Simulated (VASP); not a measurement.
# ZnO (P6_3mc) in VASP: further runs

Runs on ZnO. Level: PBEsol. Tasks: single point, relaxation of cell and atoms.

All numbers are computed with VASP 6.6.1; they aren't measurements. Logs are shortened: lines on timing, memory, paths and dates and some standing lists are left out, and cuts for length are marked.

**1. The cell of the first run**

Symmetry: P6_3mc, No. 186, hexagonal system. The conventional cell has a = 3.230 Å, b = 3.230 Å, c = 5.214 Å, α = 90.00°, β = 90.00°, γ = 120.00°. Within 2.6 Å of Zn (site symmetry 3m) lie 4 O at 1.97 to 1.98 Å. Zn (site symmetry 3m) has 4 O at 1.97 to 1.98 Å within 2.6 Å. O (site symmetry 3m) has 4 Zn at 1.97 to 1.98 Å within 2.6 Å. O (site symmetry 3m) has 4 Zn at 1.97 to 1.98 Å within 2.6 Å.

**2. Single point, PBEsol**

Contents of INCAR:

```
PREC = Accurate
ENCUT = 520
EDIFF = 1E-7
ISMEAR = 0
SIGMA = 0.01
LREAL = Auto
LASPH = T
NELM = 60
ALGO = Normal
ISIF = 2
LWAVE = F
LCHARG = F
GGA = PS
NBANDS = 186
```

Contents of KPOINTS:

```
Automatic mesh
0
Gamma
  2 2 2
  0.5 0.5 0.5
```

Contents of POSCAR:

```
ZnO
1.0
    0.0000000000      5.5953444182     -5.2140755750
    4.8457104091     -2.7976722091     -5.2140755750
   -4.8457104091     -2.7976722091     -5.2140755750
Zn O
18 18
Direct
    0.9442299527      0.2775632860      0.2775632860
    0.2775632860      0.9442299527      0.2775632860
    0.9442299527      0.6108966193      0.9442299527
    0.6108966193      0.6108966193      0.2775632860
    0.2775632860      0.2775632860      0.9442299527
    0.9442299527      0.9442299527      0.6108966193
    0.6108966193      0.9442299527      0.9442299527
    0.2775632860      0.6108966193      0.6108966193
    0.6108966193      0.2775632860      0.6108966193
    0.2220077305      0.2220077305      0.5553410638
    0.5553410638      0.8886743971      0.5553410638
    0.2220077305      0.5553410638      0.2220077305
    0.8886743971      0.5553410638      0.5553410638
    0.5553410638      0.2220077305      0.2220077305
    0.2220077305      0.8886743971      0.8886743971
    0.8886743971      0.8886743971      0.2220077305
    0.5553410638      0.5553410638      0.8886743971
    0.8886743971      0.2220077305      0.8886743971
    0.8178889362      0.1512222695      0.1512222695
    0.1512222695      0.8178889362      0.1512222695
    0.8178889362      0.4845556029      0.8178889362
    0.4845556029      0.4845556029      0.1512222695
    0.1512222695      0.1512222695      0.8178889362
    0.8178889362      0.8178889362      0.4845556029
    0.4845556029      0.8178889362      0.8178889362
    0.1512222695      0.4845556029      0.4845556029
    0.4845556029      0.1512222695      0.4845556029
    0.0956667140      0.0956667140      0.4290000473
    0.4290000473      0.7623333807      0.4290000473
    0.0956667140      0.4290000473      0.0956667140
    0.7623333807      0.4290000473      0.4290000473
    0.4290000473      0.0956667140      0.0956667140
    0.0956667140      0.7623333807      0.7623333807
    0.7623333807      0.7623333807      0.0956667140
    0.4290000473      0.4290000473      0.7623333807
    0.7623333807      0.0956667140      0.7623333807
```

Potentials or basis: VASP PAW PBE potentials, release 64 (Zn, O).

On the command line:

```sh
cat potpaw_PBE.64/Zn/POTCAR potpaw_PBE.64/O/POTCAR > POTCAR
mpirun -np 1 vasp_std > vasp.out
```

OUTCAR:

```text
PREC = Accurate
   ENCUT = 520
   EDIFF = 1E-7
   ISMEAR = 0
   LREAL = Auto
   LASPH = T
   NELM = 60
   ISIF = 2
   GGA = PS

 ion  position               nearest neighbor table
   1  0.944  0.278  0.278-  31 1.97  30 1.97  28 1.97  19 1.98
   2  0.278  0.944  0.278-  28 1.97  29 1.97  32 1.97  20 1.98
   3  0.944  0.611  0.944-  30 1.97  34 1.97  33 1.97  21 1.98
   4  0.611  0.611  0.278-  29 1.97  31 1.97  34 1.97  22 1.98
   5  0.278  0.278  0.944-  30 1.97  35 1.97  32 1.97  23 1.98
   6  0.944  0.944  0.611-  28 1.97  36 1.97  33 1.97  24 1.98
[... 28 lines left out ...]
  35  0.429  0.429  0.762-   5 1.97   9 1.97   8 1.97  17 1.98
  36  0.762  0.096  0.762-   6 1.97   7 1.97   9 1.97  18 1.98

  LATTYP: Found a trigonal (rhomboedric) cell.
 ALAT       =     7.6481673138
 COS(alpha) =     0.1971578826

  Lattice vectors:

 A1 = (   0.0000000000,   5.5953444182,  -5.2140755750)
 A2 = (   4.8457104091,  -2.7976722091,  -5.2140755750)
 A3 = (  -4.8457104091,  -2.7976722091,  -5.2140755750)

Analysis of symmetry for initial positions (statically):
=====================================================================
 Subroutine PRICEL returns following result:

  LATTYP: Found a hexagonal cell.
 ALAT       =     3.2304736057
 C/A-ratio  =     1.6140282237

  Lattice vectors:

 A1 = (  -1.6152368029,  -2.7976722088,   0.0000000000)
 A2 = (  -1.6152368034,   2.7976722091,   0.0000000005)
 A3 = (   0.0000000000,  -0.0000000006,  -5.2140755755)

   9 primitive cells build up your supercell.

 Routine SETGRP: Setting up the symmetry group for a
 trigonal (rhombohedral) supercell.

 Subroutine GETGRP returns: Found  6 space group operations
 (whereof  6 operations were pure point group operations)
 out of a pool of 12 trial point group operations.

The static configuration has the point symmetry C_3v.

Analysis of symmetry for dynamics (positions and initial velocities):
=====================================================================
 Subroutine PRICEL returns following result:

  LATTYP: Found a hexagonal cell.
 ALAT       =     3.2304736057
 C/A-ratio  =     1.6140282237

  Lattice vectors:

 A1 = (  -1.6152368029,  -2.7976722088,   0.0000000000)
 A2 = (  -1.6152368034,   2.7976722091,   0.0000000005)
 A3 = (   0.0000000000,  -0.0000000006,  -5.2140755755)

   9 primitive cells build up your supercell.

 Routine SETGRP: Setting up the symmetry group for a
 trigonal (rhombohedral) supercell.

 Subroutine GETGRP returns: Found  6 space group operations
 (whereof  6 operations were pure point group operations)
 out of a pool of 12 trial point group operations.

The dynamic configuration has the point symmetry C_3v.

 Subroutine INISYM returns: Found  6 space group operations
 (whereof  6 operations are pure point group operations),
 and found     9 'primitive' translations

----------------------------------------------------------------------------------------

                                     Primitive cell

  volume of cell :      47.1238

  direct lattice vectors                    reciprocal lattice vectors
    -1.615236803 -2.797672209  0.000000000    -0.309552134 -0.178720008  0.000000000
    -1.615236803  2.797672209  0.000000001    -0.309552134  0.178720008 -0.000000000
     0.000000000 -0.000000001 -5.214075576    -0.000000000  0.000000000 -0.191788551

  length of vectors
     3.230473606  3.230473606  5.214075576     0.357440016  0.357440016  0.191788551

  position of ions in fractional coordinates (direct lattice)
     0.333333333  0.666666667  0.499356525
     0.666666667  0.333333333  0.999356525
     0.333333333  0.666666667  0.120333475
     0.666666666  0.333333334  0.620333475

  ion indices of the primitive-cell ions
   primitive index   ion index
                 1           1
                 2          14
                 3          19
                 4          31

----------------------------------------------------------------------------------------

 KPOINTS: Automatic mesh

Automatic generation of k-mesh.
 Grid dimensions read from file:
 generate k-points for:    2    2    2

 Generating k-lattice:

  Cartesian coordinates                     Fractional coordinates (reciprocal lattice)
     0.000000000  0.059573336 -0.031964759     0.500000000  0.000000000  0.000000000
     0.051592022 -0.029786668 -0.031964759     0.000000000  0.500000000  0.000000000
    -0.051592022 -0.029786668 -0.031964759     0.000000000  0.000000000  0.500000000

  Length of vectors
     0.067607161  0.067607161  0.067607161

  Shift w.r.t. Gamma in fractional coordinates (k-lattice)
     0.500000000  0.500000000  0.500000000

 Subroutine IBZKPT returns following result:
 ===========================================

 Found      2 irreducible k-points:

 Following reciprocal coordinates:
            Coordinates               Weight
  0.250000  0.250000  0.250000      2.000000
 -0.250000  0.250000  0.250000      6.000000
[... 15 lines left out ...]
   LASPH  =      T    aspherical Exc in radial PAW
   ENCUT  =  520.0 eV  38.22 Ry    6.18 a.u.  14.22 14.22 14.22*2*pi/ulx,y,z
   NELM   =     60;   NELMIN=  2; NELMDL= -5     # of ELM steps
   EDIFF  = 0.1E-06   stopping-criterion for ELM
   LREAL  =      T    real-space projection
   EDIFFG = 0.1E-05   stopping-criterion for IOM
   NSW    =      0    number of steps for IOM
   IBRION =     -1    ionic relax: 0-MD 1-quasi-New 2-CG
   NFREE  =      0    steps in history (QN), initial steepest desc. (CG)
   ISIF   =      2    stress and relaxation
   ISYM   =      2    0-nonsym 1-usesym 2-fastsym
   POTIM  = 0.5000    time-step for ionic-motion
   TEBEG  =    0.0;   TEEND  =   0.0 temperature during run
   PSTRESS=    0.0 pullay stress
   NELECT =     324.0000    total number of electrons
   NUPDOWN=      -1.0000    fix difference up-down
   EMIN   =  10.00;   EMAX   =-10.00  energy-range for DOS
   EFERMI =   0.00;   METHOD = LEGACY
   ISMEAR =     0;   SIGMA  =   0.01  broadening in eV -4-tet -1-fermi 0-gaus
   EFERMI_NEDOS =   21; number of points for ismear=-14 and -15
   IALGO  =     38    algorithm
   IMIX   =      4    mixing-type and parameters
     AMIX     =   0.40;   BMIX     =  1.00
     AMIX_MAG =   1.60;   BMIX_MAG =  1.00
  volume/ion in A,a.u.               =      11.78        79.50
  Fermi-wavevector in a.u.,A,eV,Ry     =   1.496565  2.828098 30.473056  2.239706
  Thomas-Fermi vector in A             =   2.608565
   LORBIT       =      0    0 simple, 1 ext, 2 COOP (PROOUT), +10 PAW based schemes
   GGA     = PS    functional components
   LHFCALC =     F    Hartree Fock is set to
   AEXX    =    0.0000 exact exchange contribution
   IVDW    =     0    specifies the selected vdW correction
   LEPSILON=     F    determine dielectric tensor
   LRPA    =     F    only Hartree local field effects (RPA)
 non-spin polarized calculation
 Gauss-broadening in eV      SIGMA  =   0.01
  energy-cutoff  :      520.00
  volume of cell :      424.11
 maximum number of plane-waves:     11393
 NGX is ok and might be reduce to    60
   NGX = 29   NGY = 29   NGZ = 29

 number of electron     323.9999954 magnetization

 Free energy of the ion-electron system (eV)
  ---------------------------------------------------
  ext. energy  EPLUGINS =         0.00000000
  ---------------------------------------------------
  free energy    TOTEN  =      -174.72089100 eV

  energy without entropy =     -174.72089100  energy(sigma->0) =     -174.72089100

 E-fermi :   1.1106     XC(G=0): -11.2400

 val. band max:        1.0282429584   @ k =   0.2500   0.2500   0.2500
 cond. band min:       2.9947386078   @ k =   0.2500   0.2500   0.2500
 fundamental gap:      1.9664956493
 Fermi energy:         1.1105761773

 k-point     1 :       0.2500    0.2500    0.2500
  band No.  band energies     occupation
      1     -16.8789      2.00000
      2     -16.4763      2.00000
      3     -16.4763      2.00000
      4     -16.4763      2.00000
      5     -16.3446      2.00000
      6     -16.3195      2.00000
[... 166 lines left out ...]
    173       6.7266      0.00000
    174       8.3860      0.00000

 k-point     2 :      -0.2500    0.2500    0.2500
  band No.  band energies     occupation
      1     -16.8194      2.00000
      2     -16.5884      2.00000
      3     -16.5041      2.00000
      4     -16.5041      2.00000
      5     -16.4154      2.00000
      6     -16.2676      2.00000
[... 166 lines left out ...]
    173       7.2458      0.00000
    174       7.5060      0.00000
 [bands above 174 left out]

------------------------ aborting loop because EDIFF is reached ----------------------------------------

  FORCE on cell =-STRESS in cart. coord.  units (eV):
  Direction    XX          YY          ZZ          XY          YZ          ZX
  --------------------------------------------------------------------------------------
  -------------------------------------------------------------------------------------
  Total        2.6923445      2.6923445      2.4928206      0.0000000      0.0000000      0.0000000
  in kB       10.1708760     10.1708760      9.4171341      0.0000000      0.0000000      0.0000000
  external PRESSURE =       9.9196287 kB  Pullay stress =       0.0000000 kB

 VOLUME and BASIS-vectors are now :
 -----------------------------------------------------------------------------
  energy-cutoff  :      520.00
  volume of cell :      424.11
      direct lattice vectors                 reciprocal lattice vectors
     0.000000000  5.595344418 -5.214075575     0.000000000  0.119146672 -0.063929517
     4.845710409 -2.797672209 -5.214075575     0.103184045 -0.059573336 -0.063929517
    -4.845710409 -2.797672209 -5.214075575    -0.103184045 -0.059573336 -0.063929517

 POSITION                                       TOTAL-FORCE (eV/Angst)
 -----------------------------------------------------------------------------------
      0.00000      3.73023     -7.81776         0.000000     -0.000000      0.004441
      3.23047     -1.86511     -7.81776         0.000000      0.000000      0.004441
     -1.61524      0.93256    -13.03183         0.000000     -0.000000      0.004441
      1.61524      0.93256     -7.81776         0.000000     -0.000000      0.004441
     -3.23047     -1.86511     -7.81776         0.000000     -0.000000      0.004441
      1.61524      0.93256    -13.03183         0.000000     -0.000000      0.004441
[... 28 lines left out ...]
     -1.61524     -0.93256     -8.44854         0.000000      0.000000     -0.006321
     -3.23047      1.86511     -8.44854         0.000000      0.000000     -0.006321
 -----------------------------------------------------------------------------------
    total drift:                                0.000000      0.000000     -0.027335

  FREE ENERGIE OF THE ION-ELECTRON SYSTEM (eV)
  ---------------------------------------------------
  free  energy   TOTEN  =      -174.7208910017 eV

  energy  without entropy=     -174.7208910017  energy(sigma->0) =     -174.72089100
```

It took 7.7 min on 1 thread of AMD EPYC 7R13 (Zen 3), shared host; peak memory 0.5 GiB.

Results:

```yaml
Free_energy: -174.7209 eV
Pressure: 1.0 GPa
Largest_force: 0.006 eV/Å
Band_gap_on_the_k_mesh: 1.97 eV
```

Forces in eV/Å, atoms in the order of the input:
```
Zn   0.000  0.000  0.004
Zn   0.000  0.000  0.004
Zn   0.000  0.000  0.004
Zn   0.000  0.000  0.004
Zn   0.000  0.000  0.004
Zn   0.000  0.000  0.004
Zn   0.000  0.000  0.004
Zn   0.000  0.000  0.004
Zn   0.000  0.000  0.004
Zn   0.000  0.000  0.003
Zn   0.000  0.000  0.003
Zn   0.000  0.000  0.003
Zn   0.000  0.000  0.003
Zn   0.000  0.000  0.003
Zn   0.000  0.000  0.003
Zn   0.000  0.000  0.003
Zn   0.000  0.000  0.003
Zn   0.000  0.000  0.003
O    0.000  0.000 -0.001
O    0.000  0.000 -0.001
O    0.000  0.000 -0.001
O    0.000  0.000 -0.001
O    0.000  0.000 -0.001
O    0.000  0.000 -0.001
O    0.000  0.000 -0.001
O    0.000  0.000 -0.001
O    0.000  0.000 -0.001
O    0.000  0.000 -0.006
O    0.000  0.000 -0.006
O    0.000  0.000 -0.006
O    0.000  0.000 -0.006
O    0.000  0.000 -0.006
O    0.000  0.000 -0.006
O    0.000  0.000 -0.006
O    0.000  0.000 -0.006
O    0.000  0.000 -0.006
```

Stress tensor (GPa, compression positive):
```
1.02 0.00 0.00
0.00 1.02 0.00
0.00 0.00 0.94
```

Caveat: the PAW data sets were made with another functional, which shifts forces and pressure a little; a shifted mesh leaves out Γ, where band edges can lie.

**3. Single point, PBEsol**

Contents of INCAR:

```
SYSTEM = ZnO
PREC = Accurate
ENCUT = 520
EDIFF = 1E-6
ISMEAR = 0
SIGMA = 0.02
LREAL = .False.
LASPH = .True.
NELM = 60
ALGO = Normal
ISIF = 2
LWAVE = .False.
LCHARG = .False.
GGA = PS
NBANDS = 26
```

Contents of KPOINTS:

```
Automatic mesh
0
Gamma
  12 12 6
  0 0 0
```

Contents of POSCAR:

```
ZnO
1.0
    3.2304736061      0.0000000000      0.0000000000
   -1.6152368030      2.7976722091      0.0000000000
    0.0000000000      0.0000000000      5.2140755750
Zn O
2 2
Direct
    0.6666666667      0.3333333333      0.5006434753
    0.3333333333      0.6666666667      0.0006434753
    0.6666666667      0.3333333333      0.8796665247
    0.3333333333      0.6666666667      0.3796665247
```

Potentials or basis: VASP PAW PBE potentials, release 64 (Zn, O).

On the command line:

```sh
cat potpaw_PBE.64/Zn/POTCAR potpaw_PBE.64/O/POTCAR > POTCAR
mpirun -np 1 vasp_std > vasp.out
```

Run time: 83 s. Hardware: 1 thread of Intel Xeon 8259CL, shared host; peak memory 0.21 GiB.

The run converged. Its results:

```
Free energy            : -19.4107 eV
Pressure               : 0.7 GPa
Band gap on the k mesh : 0.69 eV
```

Forces on the atoms (eV/Å):
```
Zn   0.000  0.000  0.003
Zn   0.000  0.000  0.003
O    0.000  0.000 -0.003
O    0.000  0.000 -0.003
```

Levels at points of the mesh, in eV from the valence-band top:
| k point | band 15 | band 16 | band 17 | band 18 | band 19 | band 20 | band 21 | band 22 |
| --- | --- | --- | --- | --- | --- | --- | --- | --- |
| (0.00, 0.00, 0.00) | -0.81 | -0.09 | 0.00 | 0.00 | 0.69 | 5.15 | 8.10 | 12.83 |
| (0.50, 0.00, 0.00) | -2.88 | -2.32 | -1.33 | -0.86 | 5.73 | 6.72 | 7.43 | 8.51 |
| (0.00, 0.00, 0.50) | -0.40 | -0.40 | -0.40 | -0.40 | 3.38 | 3.38 | 9.96 | 9.96 |
| (0.50, 0.00, 0.50) | -1.54 | -1.54 | -1.41 | -1.41 | 5.58 | 5.58 | 8.40 | 8.40 |

Caveat: the PAW data sets were made with another functional, which shifts forces and pressure a little.

**4. Relaxation of cell and atoms, PBEsol**

Contents of INCAR:

```
PREC     = Accurate       # precision mode
ENCUT    = 600            # plane-wave cutoff, eV
EDIFF    = 1E-6           # SCF threshold, eV
ISMEAR   = 0              # smearing method
SIGMA    = 0.02           # smearing width, eV
LREAL    = F              # projectors in reciprocal space
LASPH    = T              # aspherical terms in the spheres
NELM     = 80             # most SCF steps
ALGO     = Normal         # electronic algorithm
ISIF     = 3              # what is computed and relaxed
LWAVE    = F              # write WAVECAR
LCHARG   = F              # write CHGCAR
GGA      = PS             # functional
IBRION   = 2              # ionic algorithm
NSW      = 100            # ionic steps
EDIFFG   = -0.005         # ionic threshold
```

Contents of KPOINTS:

```
regular mesh
0
Gamma
  12 12 6
```

Contents of POSCAR:

```
ZnO
1.0
    3.2373510200      0.0000000000      0.0000000000
   -1.6186755100      2.8036282300      0.0000000000
    0.0000000000      0.0000000000      5.2220613000
Zn O
2 2
Direct
    0.6666666700      0.3333333300      0.5005917000
    0.3333333300      0.6666666700      0.0005917000
    0.6666666700      0.3333333300      0.8797183000
    0.3333333300      0.6666666700      0.3797183000
```

On the command line:

```sh
cat potpaw_PBE.64/Zn/POTCAR potpaw_PBE.64/O/POTCAR > POTCAR
mpirun -np 1 vasp_std > vasp.out
```

Wall time 3.2 min (1 thread of Intel Xeon 8259CL, shared host); peak memory 0.23 GiB.

The run converged. Its results:

```yaml
Free_energy: -19.4155 eV
Relaxed_volume: 11.84 Å³/atom
Relaxed_cell: a = 3.236 Å, b = 3.236 Å, c = 5.222 Å, α = 90.00°, β = 90.00°, γ = 120.00°
Space_group_after_relaxing_to_0.1_Å: P6_3mc (No. 186)
Energy_gained_by_relaxing: 0.0 meV/atom
Ionic_steps: 2
Pressure_after_relaxing: 0.0 GPa
Largest_force_after_relaxing: 0.004 eV/Å
Band_gap_on_the_k_mesh: 0.68 eV
```

Forces on the atoms (eV/Å):
```
Zn   0.000  0.000  0.004
Zn   0.000  0.000  0.004
O    0.000  0.000 -0.004
O    0.000  0.000 -0.004
```

Final structure:
```xyz
4
Lattice="3.2362 0.0000 0.0000 -1.6181 2.8026 0.0000 0.0000 0.0000 5.2220" Properties=species:S:1:pos:R:3 pbc="T T T"
Zn    1.6181    0.9342    2.6141
Zn    0.0000    1.8684    0.0031
O     1.6181    0.9342    4.5939
O     0.0000    1.8684    1.9829
```

Levels at points of the mesh, in eV from the valence-band top:
```tsv
k point	band 16	band 17	band 18	band 19	band 20	band 21
(0.00, 0.00, 0.00)	-0.09	0.00	0.00	0.68	5.13	8.09
(0.50, 0.00, 0.00)	-2.30	-1.32	-0.85	5.71	6.72	7.43
(0.00, 0.00, 0.50)	-0.40	-0.40	-0.40	3.37	3.37	9.94
(0.50, 0.00, 0.50)	-1.53	-1.40	-1.40	5.57	5.57	8.37
```

Caveat: the PAW data sets were made with another functional, which shifts forces and pressure a little.

**5. Summary**

| task | cell | k mesh | cutoff (eV) | smearing | gap on the mesh (eV) | pressure (GPa) |
| --- | --- | --- | --- | --- | --- | --- |
| single point | a = 7.648 Å, angles 78.6°, 36 atoms, atomic positions A | 2 × 2 × 2, shifted | 520 | gaussian 0.01 eV | 1.97 | 1.0 |
| single point | a = 3.230, b = 3.230, c = 5.214 Å, angles 90.0, 90.0, 120.0°, 4 atoms, atomic positions B | 12 × 12 × 6 | 520 | gaussian 0.02 eV | 0.69 | 0.7 |
| relaxation of cell and atoms | relaxed from a = 3.237, b = 3.237, c = 5.222 Å, angles 90.0, 90.0, 120.0°, 4 atoms, atomic positions B | 12 × 12 × 6 | 600 | gaussian 0.02 eV | 0.68 | 0.0 |

Alike in all rows: level PBEsol; potentials or basis VASP PAW PBE potentials, release 64 (Zn, O); no spin polarisation.

Caveats: the PAW data sets were made with another functional, which shifts forces and pressure a little; a shifted mesh leaves out Γ, where band edges can lie (at least some runs).

Total energies depend on the potentials used, so only differences within one code and one set of settings carry meaning.
